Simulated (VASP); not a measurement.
Here is a VASP 6.6.1 calculation.

INCAR

```
  PREC = Accurate
  ENCUT = 500
  EDIFF = 1E-7
  ISMEAR = 0
  SIGMA = 0.1
  LREAL = False
  LASPH = True
  NELM = 120
  ALGO = Normal
  ISIF = 3
  LWAVE = False
  LCHARG = False
  GGA = PS
  IBRION = 2
  NSW = 70
  EDIFFG = -0.004
  PSTRESS = 750.0
  GGA_COMPAT = False
  NELMIN = 4
```

KPOINTS

```
regular mesh
0
Gamma
  20 20 20
```

The input POSCAR:

```
Se
1.0
   -1.4890258814      1.4890258814      1.4890258814
    1.4890258814     -1.4890258814      1.4890258814
    1.4890258814      1.4890258814     -1.4890258814
Se
1
Direct
    0.0000000000      0.0000000000      0.0000000000
```

Potentials or basis: VASP PAW PBE potentials, release 64 (Se).

Run with:

```sh
$ cat potpaw_PBE.64/Se/POTCAR > POTCAR
$ mpirun -np 1 vasp_std > vasp.out
```

(1) Predict the space group after relaxing (to 0.1 Å).

(2) Estimate the relaxed volume.

(3) Estimate the band gap on the k mesh.

(4) Estimate the relaxed cell.

## Answers

(1) Im-3m (No. 229).

(2) 13.24 Å³/atom.

(3) zero (bands 3 and 4 overlap by 12.61 eV).

(4) a = 2.582 Å, b = 2.582 Å, c = 2.582 Å, α = 109.47°, β = 109.47°, γ = 109.47°.

Caveat: the cell is relaxed towards a set pressure, so the run minimises the enthalpy, not the energy; the PAW data sets were made with another functional, which shifts forces and pressure a little.

Run time: the PBEsol cell relaxation behind this needed 64 s of wall time on one MPI rank of Intel Xeon 8481C. The host was shared, so the time is rough.
